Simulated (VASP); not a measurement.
# CdSe (R3m) in VASP: single point with LDA

Aim: the single point of CdSe with LDA.

Program: VASP 6.6.1. These are calculated values, not measurements. Logs are shortened: lines on timing, memory, paths and dates and some standing lists are left out, and cuts for length are marked.

### 1 The cell of the first run

The structure is trigonal, space group R3m (No. 160). The conventional cell has a = 4.291 Å, b = 4.291 Å, c = 10.310 Å, α = 90.00°, β = 90.00°, γ = 120.00°. Cd (site symmetry 3m) has 4 Se at 2.61 Å within 3.4 Å. Within 3.4 Å of Se (site symmetry 3m) lie 4 Cd at 2.61 Å.

### 2 Single point, LDA (strained cell)

Input file INCAR:

```
PREC = Accurate
ENCUT = 500
EDIFF = 1E-6
ISMEAR = 0
SIGMA = 0.02
LREAL = False
LASPH = True
NELM = 120
ALGO = Normal
ISIF = 2
LWAVE = False
LCHARG = False
GGA = CA
NBANDS = 16
GGA_COMPAT = False
```

Input file KPOINTS:

```
Automatic mesh
0
Gamma
  9 9 9
```

Input file POSCAR:

```
CdSe
1.0
   -0.0385416128      2.9955718785      2.9955718785
    2.9955718785     -0.0385416128      2.9955718785
    2.9955718785      2.9955718785     -0.0385416128
Cd Se
1 1
Direct
   -0.0013727251     -0.0013727251     -0.0013727251
    0.2513727251      0.2513727251      0.2513727251
```

Potentials or basis: VASP PAW LDA potentials, release 64 (Cd, Se).

The run is started by

```sh
$ cat potpaw_LDA.64/Cd/POTCAR potpaw_LDA.64/Se/POTCAR > POTCAR
$ mpirun -np 1 vasp_std > vasp.out
```

OUTCAR:

```text
PREC = Accurate
   ENCUT = 500
   EDIFF = 1E-6
   ISMEAR = 0
   LREAL = False
   LASPH = True
   NELM = 120
   ISIF = 2
   GGA = CA

 ion  position               nearest neighbor table
   1  0.999  0.999  0.999-   2 2.61   2 2.61   2 2.61   2 2.61
   2  0.251  0.251  0.251-   1 2.61   1 2.61   1 2.61   1 2.61

  LATTYP: Found a trigonal (rhomboedric) cell.
 ALAT       =     4.2365536955
 COS(alpha) =     0.4870934882

  Lattice vectors:

 A1 = (  -0.0385416128,   2.9955718785,   2.9955718785)
 A2 = (   2.9955718785,  -0.0385416128,   2.9955718785)
 A3 = (   2.9955718785,   2.9955718785,  -0.0385416128)

Analysis of symmetry for initial positions (statically):
=====================================================================
 Subroutine PRICEL returns:
 Original cell was already a primitive cell.

 Routine SETGRP: Setting up the symmetry group for a
 trigonal (rhombohedral) supercell.

 Subroutine GETGRP returns: Found  6 space group operations
 (whereof  6 operations were pure point group operations)
 out of a pool of 12 trial point group operations.

The static configuration has the point symmetry C_3v.

Analysis of symmetry for dynamics (positions and initial velocities):
=====================================================================
 Subroutine PRICEL returns:
 Original cell was already a primitive cell.

 Routine SETGRP: Setting up the symmetry group for a
 trigonal (rhombohedral) supercell.

 Subroutine GETGRP returns: Found  6 space group operations
 (whereof  6 operations were pure point group operations)
 out of a pool of 12 trial point group operations.

The dynamic configuration has the point symmetry C_3v.

 Subroutine INISYM returns: Found  6 space group operations
 (whereof  6 operations are pure point group operations),
 and found     1 'primitive' translations

----------------------------------------------------------------------------------------

                                     Primitive cell

  volume of cell :      54.7987

  direct lattice vectors                    reciprocal lattice vectors
    -0.038541613  2.995571878  2.995571878    -0.163725789  0.165859773  0.165859773
     2.995571878 -0.038541613  2.995571878     0.165859773 -0.163725789  0.165859773
[... 75 lines left out ...]
 SYSTEM =  unknown system
   PREC   = accura    normal or accurate (medium, high low for compatibility)
   ISTART =      0    job   : 0-new  1-cont  2-samecut
   ICHARG =      2    charge: 1-file 2-atom 10-const
   ISPIN  =      1    spin polarized calculation?
   LNONCOLLINEAR =      F non collinear calculations
   LSORBIT =      F    spin-orbit coupling
   LASPH  =      T    aspherical Exc in radial PAW
   ENCUT  =  500.0 eV  36.75 Ry    6.06 a.u.   7.72  7.72  7.72*2*pi/ulx,y,z
   NELM   =    120;   NELMIN=  2; NELMDL= -5     # of ELM steps
   EDIFF  = 0.1E-05   stopping-criterion for ELM
   LREAL  =      F    real-space projection
   EDIFFG = 0.1E-04   stopping-criterion for IOM
   NSW    =      0    number of steps for IOM
   IBRION =     -1    ionic relax: 0-MD 1-quasi-New 2-CG
   NFREE  =      0    steps in history (QN), initial steepest desc. (CG)
   ISIF   =      2    stress and relaxation
   ISYM   =      2    0-nonsym 1-usesym 2-fastsym
   POTIM  = 0.5000    time-step for ionic-motion
   TEBEG  =    0.0;   TEEND  =   0.0 temperature during run
   PSTRESS=    0.0 pullay stress
   NELECT =      18.0000    total number of electrons
   NUPDOWN=      -1.0000    fix difference up-down
   EMIN   =  10.00;   EMAX   =-10.00  energy-range for DOS
   EFERMI =   0.00;   METHOD = LEGACY
   ISMEAR =     0;   SIGMA  =   0.02  broadening in eV -4-tet -1-fermi 0-gaus
   EFERMI_NEDOS =   21; number of points for ismear=-14 and -15
   IALGO  =     38    algorithm
   IMIX   =      4    mixing-type and parameters
     AMIX     =   0.40;   BMIX     =  1.00
     AMIX_MAG =   1.60;   BMIX_MAG =  1.00
  volume/ion in A,a.u.               =      27.40       184.90
  Fermi-wavevector in a.u.,A,eV,Ry     =   1.129559  2.134557 17.359714  1.275903
  Thomas-Fermi vector in A             =   2.266253
   LORBIT       =      0    0 simple, 1 ext, 2 COOP (PROOUT), +10 PAW based schemes
   GGA     = CA    functional components
   LHFCALC =     F    Hartree Fock is set to
   AEXX    =    0.0000 exact exchange contribution
   IVDW    =     0    specifies the selected vdW correction
   LEPSILON=     F    determine dielectric tensor
   LRPA    =     F    only Hartree local field effects (RPA)
 non-spin polarized calculation
 Gauss-broadening in eV      SIGMA  =   0.02
  energy-cutoff  :      500.00
  volume of cell :       54.80
 maximum number of plane-waves:      1402
   NGX = 15   NGY = 15   NGZ = 15

 number of electron      17.9999997 magnetization

 Free energy of the ion-electron system (eV)
  ---------------------------------------------------
  ext. energy  EPLUGINS =         0.00000000
  ---------------------------------------------------
  free energy    TOTEN  =        -6.76065982 eV

  energy without entropy =       -6.76065982  energy(sigma->0) =       -6.76065982

 E-fermi :   1.1944     XC(G=0):  -9.4072

 val. band max:        1.0817964782   @ k =   0.0000   0.0000   0.0000
 cond. band min:       1.4441793503   @ k =   0.0000   0.0000   0.0000
 fundamental gap:      0.3623828721
 Fermi energy:         1.1943966058

 k-point     1 :       0.0000    0.0000    0.0000
  band No.  band energies     occupation
      1     -11.7676      2.00000
      2      -7.0201      2.00000
      3      -7.0201      2.00000
      4      -7.0094      2.00000
      5      -6.6086      2.00000
      6      -6.6086      2.00000
[... 433 lines left out ...]
      3      -6.7434      2.00000
      4      -6.7395      2.00000
      5      -6.5458      2.00000
      6      -6.2769      2.00000
[... 8 lines left out ...]
     15      13.4243      0.00000
     16      14.5750      0.00000

 [... further k-points ...]
[... 5 lines left out ...]
  --------------------------------------------------------------------------------------
  -------------------------------------------------------------------------------------
  Total       -0.0552416     -0.0552416     -0.0552416      0.1063762      0.1063762      0.1063762
  in kB       -1.6151244     -1.6151244     -1.6151244      3.1101731      3.1101731      3.1101731
  external PRESSURE =      -1.6151244 kB  Pullay stress =       0.0000000 kB

 VOLUME and BASIS-vectors are now :
 -----------------------------------------------------------------------------
  energy-cutoff  :      500.00
  volume of cell :       54.80
      direct lattice vectors                 reciprocal lattice vectors
    -0.038541613  2.995571878  2.995571878    -0.163725789  0.165859773  0.165859773
     2.995571878 -0.038541613  2.995571878     0.165859773 -0.163725789  0.165859773
     2.995571878  2.995571878 -0.038541613     0.165859773  0.165859773 -0.163725789

 POSITION                                       TOTAL-FORCE (eV/Angst)
 -----------------------------------------------------------------------------------
      5.94443      5.94443      5.94443        -0.002506     -0.002506     -0.002506
      1.49632      1.49632      1.49632         0.002506      0.002506      0.002506
 -----------------------------------------------------------------------------------
    total drift:                               -0.000122     -0.000122     -0.000122

  FREE ENERGIE OF THE ION-ELECTRON SYSTEM (eV)
  ---------------------------------------------------
  free  energy   TOTEN  =        -6.7606598169 eV

  energy  without entropy=       -6.7606598169  energy(sigma->0) =       -6.76065982
```

It took 51 s on 1 thread of Intel Xeon (Emerald Rapids), shared host; peak memory 0.2 GiB.

Results:

```yaml
Free_energy: -6.7607 eV
Pressure: -0.2 GPa
Largest_force: 0.004 eV/Å
Band_gap_on_the_k_mesh: 0.36 eV
```

Forces in eV/Å, atoms in the order of the input:
```
Cd  -0.003 -0.003 -0.003
Se   0.003  0.003  0.003
```

Stress tensor (GPa, compression positive):
```
-0.16  0.31  0.31
 0.31 -0.16  0.31
 0.31  0.31 -0.16
```

Caveat: the cell differs from its parent crystal (strained cell); semilocal functionals underestimate gaps, and a narrow one can read as zero.
